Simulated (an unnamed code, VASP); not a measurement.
# Two plane-wave programs on BaO

POSCAR

```
BaO
1.0
    0.0000000000      2.8828203888      2.8828203888
    2.8828203888      0.0000000000      2.8828203888
    2.8828203888      2.8828203888      0.0000000000
Ba O
1 1
Direct
    0.0000000000      0.0000000000      0.0000000000
    0.5000000000      0.5000000000      0.5000000000
```

Contents of INCAR.step1:

```
PREC = Accurate ; ENCUT = 520
EDIFF = 1E-5 ; ISMEAR = 0
SIGMA = 0.01 ; LREAL = F
LASPH = T ; NELM = 120
ALGO = Normal ; ISIF = 2
LWAVE = T ; LCHARG = F
GGA = PE ; NBANDS = 15
GGA_COMPAT = F
```

The input INCAR.step2:

```
PREC = Accurate ; ENCUT = 520
EDIFF = 1E-6 ; ISMEAR = 0
SIGMA = 0.01 ; LREAL = F
LASPH = T ; NELM = 120
ALGO = Normal ; ISIF = 2
LWAVE = F ; LCHARG = F
GGA = PE ; LHFCALC = T
HFSCREEN = 0.2079 ; PRECFOCK = Normal
ISTART = 1 ; NBANDS = 15
GGA_COMPAT = F
```

File KPOINTS:

```
regular mesh
0
Gamma
  6 6 6
```

Input for the unnamed code:

```yaml
crystal:
  lattice:
    - [0.0, 2.8828203888, 2.8828203888]
    - [2.8828203888, 0.0, 2.8828203888]
    - [2.8828203888, 2.8828203888, 0.0]
  atoms:
    - { symbol: Ba, position: [0.0, 0.0, 0.0] }
    - { symbol: O, position: [0.5, 0.5, 0.5] }
kpoints:
  mp_grid: { grid: [6, 6, 6] }
  band_path:
    path:
      - [0.0, 0.0, 0.0]
      - [0.5, 0.0, 0.5]
      - [0.625, 0.25, 0.625]
      - [0.375, 0.375, 0.75]
      - [0.5, 0.5, 0.5]
      - [0.5, 0.25, 0.75]
      - [0.0, 0.5, 0.5]
    npoints: 1
hamiltonian:
  xc: hse06
scf:
  occupations: { method: fixed }
  n_extra_bands: 4
output:
  forces: true
  stress: true
  eigenvalues: true
```

Change from the starting cell: hydrostatic strain +4.0%.

Alike in both runs: task single point; functional HSE06; k mesh 6 × 6 × 6; no spin polarisation.

```csv
,VASP,unnamed code
version,VASP 6.6.1,unnamed code
potentials or method,"VASP PAW PBE potentials, release 64 (Ba_sv, O)","plane waves, PAW"
plane-wave cutoff (eV),520,420
occupations,"gaussian, width 0.01 eV",fixed
valence electrons in the cell,16,16
```

The unnamed code gave:

* gap on the k mesh at the Fermi level (eV): 3.63
* pressure (GPa): -7.1

Question: What did VASP give for the same quantities?

Answer: gap on the k mesh at the Fermi level (eV): 3.57; pressure (GPa): -6.1.

The unnamed code's warnings: stress exchange threshold loose, stress scf threshold loose.

Neither program's run includes spin-orbit coupling.

How long it took:

- unnamed code: 31 s of wall time on 1 NVIDIA H100 GPU, with 2 threads of an AMD EPYC 7R13 (Zen 3).

Each run was timed once on a host shared with other jobs, which can slow it. A time includes anything else that the run computed. The unnamed code was a development build. These times show the scale of the cost.
